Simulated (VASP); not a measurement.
# ZnSe (F-43m) in VASP: single point with LDA

Aim: the single point of ZnSe with LDA.

Program: VASP 6.6.1. These are calculated values, not measurements. Logs are shortened: lines on timing, memory, paths and dates and some standing lists are left out, and cuts for length are marked.

## 1. The cell of the first run

Symmetry: F-43m, No. 216, cubic system. The conventional cell has a = 5.668 Å, b = 5.668 Å, c = 5.668 Å, α = 90.00°, β = 90.00°, γ = 90.00°. Within 3.2 Å of Zn (site symmetry -43m) lie 4 Se at 2.45 Å. Within 3.2 Å of Se (site symmetry -43m) lie 4 Zn at 2.45 Å.

## 2. Single point, LDA

Input file INCAR:

```
SYSTEM = ZnSe
PREC = Accurate
ENCUT = 500
EDIFF = 1E-6
ISMEAR = -1
SIGMA = 0.1
LREAL = .FALSE.
LASPH = .TRUE.
NELM = 120
ALGO = Normal
ISIF = 2
LWAVE = .FALSE.
LCHARG = .TRUE.
LELF = .TRUE.
LVHAR = .TRUE.
NBANDS = 16
GGA_COMPAT = .FALSE.
```

Input file KPOINTS:

```
regular mesh
0
G
  7 7 7
  0 0 0
```

Input file POSCAR:

```
ZnSe
1.0
    4.0075980000      0.0000000000      0.0000000000
    2.0037990000      3.4706816762      0.0000000000
    2.0037990000      1.1568938921      3.2721900647
Zn Se
1 1
Direct
    0.0000000000      0.0000000000      0.0000000000
    0.2500000000      0.2500000000      0.2500000000
```

Potentials or basis: VASP PAW LDA potentials, release 64 (Zn, Se).

Started as:

```console
$ cat potpaw_LDA.64/Zn/POTCAR potpaw_LDA.64/Se/POTCAR > POTCAR
$ mpirun -np 1 vasp_std > vasp.out
```

OUTCAR:

```text
SYSTEM = ZnSe
   PREC = Accurate
   ENCUT = 500
   EDIFF = 1E-6
   ISMEAR = -1
   LREAL = .FALSE.
   LASPH = .TRUE.
   NELM = 120
   ISIF = 2

 ion  position               nearest neighbor table
   1  0.000  0.000  0.000-   2 2.45   2 2.45   2 2.45   2 2.45
   2  0.250  0.250  0.250-   1 2.45   1 2.45   1 2.45   1 2.45

  LATTYP: Found a face centered cubic cell.
 ALAT       =     5.6675994442

  Lattice vectors:

 A1 = (   4.0075980000,   0.0000000000,   0.0000000000)
 A2 = (   2.0037990000,   3.4706816762,   0.0000000000)
 A3 = (   2.0037990000,   1.1568938921,   3.2721900647)

Analysis of symmetry for initial positions (statically):
=====================================================================
 Subroutine PRICEL returns:
 Original cell was already a primitive cell.

 Routine SETGRP: Setting up the symmetry group for a
 face centered cubic supercell.

 Subroutine GETGRP returns: Found 24 space group operations
 (whereof 24 operations were pure point group operations)
 out of a pool of 48 trial point group operations.

The static configuration has the point symmetry T_d .

Analysis of symmetry for dynamics (positions and initial velocities):
=====================================================================
 Subroutine PRICEL returns:
 Original cell was already a primitive cell.

 Routine SETGRP: Setting up the symmetry group for a
 face centered cubic supercell.

 Subroutine GETGRP returns: Found 24 space group operations
 (whereof 24 operations were pure point group operations)
 out of a pool of 48 trial point group operations.

The dynamic configuration has the point symmetry T_d .

 Subroutine INISYM returns: Found 24 space group operations
 (whereof 24 operations are pure point group operations),
 and found     1 'primitive' translations

----------------------------------------------------------------------------------------

                                     Primitive cell

  volume of cell :      45.5132

  direct lattice vectors                    reciprocal lattice vectors
     4.007598000  0.000000000  0.000000000     0.249526025 -0.144063918 -0.101868573
     2.003799000  3.470681676  0.000000000     0.000000000  0.288127836 -0.101868573
     2.003799000  1.156893892  3.272190065     0.000000000  0.000000000  0.305605720

  length of vectors
     4.007598000  4.007598000  4.007598000     0.305605720  0.305605720  0.305605720

  position of ions in fractional coordinates (direct lattice)
     0.000000000  0.000000000  0.000000000
     0.250000000  0.250000000  0.250000000

  ion indices of the primitive-cell ions
   primitive index   ion index
                 1           1
                 2           2

----------------------------------------------------------------------------------------

 KPOINTS: regular mesh

Automatic generation of k-mesh.
 Grid dimensions read from file:
 generate k-points for:    7    7    7

 Generating k-lattice:

  Cartesian coordinates                     Fractional coordinates (reciprocal lattice)
     0.035646575 -0.020580560 -0.014552653     0.142857143 -0.000000000 -0.000000000
     0.000000000  0.041161119 -0.014552653     0.000000000  0.142857143  0.000000000
     0.000000000  0.000000000  0.043657960     0.000000000  0.000000000  0.142857143

  Length of vectors
     0.043657960  0.043657960  0.043657960

  Shift w.r.t. Gamma in fractional coordinates (k-lattice)
     0.000000000  0.000000000  0.000000000

 Subroutine IBZKPT returns following result:
 ===========================================

 Found     20 irreducible k-points:

 Following reciprocal coordinates:
            Coordinates               Weight
  0.000000  0.000000  0.000000      1.000000
  0.142857  0.000000  0.000000      8.000000
  0.285714 -0.000000 -0.000000      8.000000
  0.428571  0.000000  0.000000      8.000000
  0.142857  0.142857 -0.000000      6.000000
  0.285714  0.142857 -0.000000     24.000000
[... 12 lines left out ...]
 -0.428571  0.428571  0.142857     24.000000
 -0.285714  0.428571  0.142857     24.000000
   k-points           NKPTS =     20   k-points in BZ     NKDIM =     20   number of bands    NBANDS=     16
   number of dos      NEDOS =    301   number of ions     NIONS =      2
   total plane-waves  NPLWV =  27000
   dimension x,y,z NGX =    30 NGY =   30 NGZ =   30
   dimension x,y,z NGXF=    60 NGYF=   60 NGZF=   60
   ions per type =               1   1
   NGX,Y,Z   is equivalent  to a cutoff of  12.44, 12.44, 12.44 a.u.
   NGXF,Y,Z  is equivalent  to a cutoff of  24.89, 24.89, 24.89 a.u.
 SYSTEM =  ZnSe
   PREC   = accura    normal or accurate (medium, high low for compatibility)
   ISTART =      0    job   : 0-new  1-cont  2-samecut
   ICHARG =      2    charge: 1-file 2-atom 10-const
   ISPIN  =      1    spin polarized calculation?
   LNONCOLLINEAR =      F non collinear calculations
   LSORBIT =      F    spin-orbit coupling
   LASPH  =      T    aspherical Exc in radial PAW
   ENCUT  =  500.0 eV  36.75 Ry    6.06 a.u.   7.31  7.31  7.31*2*pi/ulx,y,z
   NELM   =    120;   NELMIN=  2; NELMDL= -5     # of ELM steps
   EDIFF  = 0.1E-05   stopping-criterion for ELM
   LREAL  =      F    real-space projection
   EDIFFG = 0.1E-04   stopping-criterion for IOM
   NSW    =      0    number of steps for IOM
   IBRION =     -1    ionic relax: 0-MD 1-quasi-New 2-CG
   NFREE  =      0    steps in history (QN), initial steepest desc. (CG)
   ISIF   =      2    stress and relaxation
   ISYM   =      2    0-nonsym 1-usesym 2-fastsym
   POTIM  = 0.5000    time-step for ionic-motion
   TEBEG  =    0.0;   TEEND  =   0.0 temperature during run
   PSTRESS=    0.0 pullay stress
   NELECT =      18.0000    total number of electrons
   NUPDOWN=      -1.0000    fix difference up-down
   EMIN   =  10.00;   EMAX   =-10.00  energy-range for DOS
   EFERMI =   0.00;   METHOD = LEGACY
   ISMEAR =    -1;   SIGMA  =   0.10  broadening in eV -4-tet -1-fermi 0-gaus
   EFERMI_NEDOS =   21; number of points for ismear=-14 and -15
   IALGO  =     38    algorithm
   IMIX   =      4    mixing-type and parameters
     AMIX     =   0.40;   BMIX     =  1.00
     AMIX_MAG =   1.60;   BMIX_MAG =  1.00
  volume/ion in A,a.u.               =      22.76       153.57
  Fermi-wavevector in a.u.,A,eV,Ry     =   1.201674  2.270834 19.647077  1.444019
  Thomas-Fermi vector in A             =   2.337476
   LORBIT       =      0    0 simple, 1 ext, 2 COOP (PROOUT), +10 PAW based schemes
   GGA     = CA    functional components
   LHFCALC =     F    Hartree Fock is set to
   AEXX    =    0.0000 exact exchange contribution
   IVDW    =     0    specifies the selected vdW correction
   LEPSILON=     F    determine dielectric tensor
   LRPA    =     F    only Hartree local field effects (RPA)
 non-spin polarized calculation
  energy-cutoff  :      500.00
  volume of cell :       45.51
 maximum number of plane-waves:      1173
 NGX is ok and might be reduce to    30

 number of electron      18.0000011 magnetization

 Free energy of the ion-electron system (eV)
  ---------------------------------------------------
  ext. energy  EPLUGINS =         0.00000000
  ---------------------------------------------------
  free energy    TOTEN  =        -7.34884337 eV

  energy without entropy =       -7.34874752  energy(sigma->0) =       -7.34879544

 E-fermi :   2.1340     XC(G=0):  -9.6987

 val. band max:        1.5086197450   @ k =   0.0000   0.0000   0.0000
 cond. band min:       2.5764357467   @ k =   0.0000   0.0000   0.0000
 fundamental gap:      1.0678160017
 Fermi energy:         2.1340239130

 k-point     1 :       0.0000    0.0000    0.0000
  band No.  band energies     occupation
      1     -11.7810      2.00000
      2      -5.1692      2.00000
      3      -5.1692      2.00000
      4      -5.1692      2.00000
      5      -4.8101      2.00000
      6      -4.8101      2.00000
[... 8 lines left out ...]
     15      12.9826      0.00000
     16      12.9826      0.00000

 k-point     2 :       0.1429    0.0000    0.0000
  band No.  band energies     occupation
      1     -11.6500      2.00000
      2      -5.1587      2.00000
      3      -5.1493      2.00000
      4      -5.1493      2.00000
      5      -4.8118      2.00000
      6      -4.8118      2.00000
[... 8 lines left out ...]
     15      12.0304      0.00000
     16      12.1809      0.00000

 k-point     3 :       0.2857   -0.0000   -0.0000
  band No.  band energies     occupation
      1     -11.3275      2.00000
      2      -5.1101      2.00000
      3      -5.1101      2.00000
      4      -5.0687      2.00000
      5      -4.8080      2.00000
      6      -4.8080      2.00000
[... 8 lines left out ...]
     15      12.0752      0.00000
     16      12.0752      0.00000

 k-point     4 :       0.4286    0.0000    0.0000
  band No.  band energies     occupation
      1     -11.0330      2.00000
      2      -5.0865      2.00000
      3      -5.0865      2.00000
      4      -4.7949      2.00000
      5      -4.7949      2.00000
      6      -4.7744      2.00000
[... 8 lines left out ...]
     15      13.7663      0.00000
     16      13.7663      0.00000
[... 248 lines left out ...]
 k-point    18 :      -0.4286    0.2857    0.1429
  band No.  band energies     occupation
      1     -10.8588      2.00000
      2      -5.0645      2.00000
      3      -5.0269      2.00000
      4      -4.8692      2.00000
      5      -4.7998      2.00000
      6      -4.6500      2.00000
[... 8 lines left out ...]
     15      13.8420      0.00000
     16      15.3383      0.00000

 k-point    19 :      -0.4286    0.4286    0.1429
  band No.  band energies     occupation
      1     -10.7639      2.00000
      2      -5.0826      2.00000
      3      -4.9733      2.00000
      4      -4.9064      2.00000
      5      -4.7846      2.00000
      6      -4.6149      2.00000
[... 8 lines left out ...]
     15      14.7568      0.00000
     16      15.9557      0.00000

 k-point    20 :      -0.2857    0.4286    0.1429
  band No.  band energies     occupation
      1     -10.7349      2.00000
      2      -5.0595      2.00000
      3      -4.9795      2.00000
      4      -4.8536      2.00000
      5      -4.8174      2.00000
      6      -4.5287      2.00000
[... 8 lines left out ...]
     15      14.0705      0.00000
     16      16.2417      0.00000

------------------------ aborting loop because EDIFF is reached ----------------------------------------

  FORCE on cell =-STRESS in cart. coord.  units (eV):
  Direction    XX          YY          ZZ          XY          YZ          ZX
  --------------------------------------------------------------------------------------
  -------------------------------------------------------------------------------------
  Total       -0.8781406     -0.8781406     -0.8781406      0.0000000     -0.0000000     -0.0000000
  in kB      -30.9127171    -30.9127171    -30.9127171      0.0000000     -0.0000000     -0.0000000
  external PRESSURE =     -30.9127171 kB  Pullay stress =       0.0000000 kB

 VOLUME and BASIS-vectors are now :
 -----------------------------------------------------------------------------
  energy-cutoff  :      500.00
  volume of cell :       45.51
      direct lattice vectors                 reciprocal lattice vectors
     4.007598000  0.000000000  0.000000000     0.249526025 -0.144063918 -0.101868573
     2.003799000  3.470681676  0.000000000     0.000000000  0.288127836 -0.101868573
     2.003799000  1.156893892  3.272190065     0.000000000  0.000000000  0.305605720

 POSITION                                       TOTAL-FORCE (eV/Angst)
 -----------------------------------------------------------------------------------
      0.00000      0.00000      0.00000         0.000000     -0.000000      0.000000
      2.00380      1.15689      0.81805        -0.000000      0.000000     -0.000000
 -----------------------------------------------------------------------------------
    total drift:                               -0.000001     -0.000001     -0.000000

  FREE ENERGIE OF THE ION-ELECTRON SYSTEM (eV)
  ---------------------------------------------------
  free  energy   TOTEN  =        -7.3488433713 eV

  energy  without entropy=       -7.3487475153  energy(sigma->0) =       -7.34879544
```

Run time: 16 s. Hardware: 1 thread of Intel Xeon 8481C, shared host; peak memory 0.15 GiB.

Results:

- Free energy: -7.3488 eV
- Pressure: -3.1 GPa
- Band gap on the k mesh: 1.07 eV

Caveat: the cell stands under tension. As with any semilocal functional, this LDA gap is likely too small.
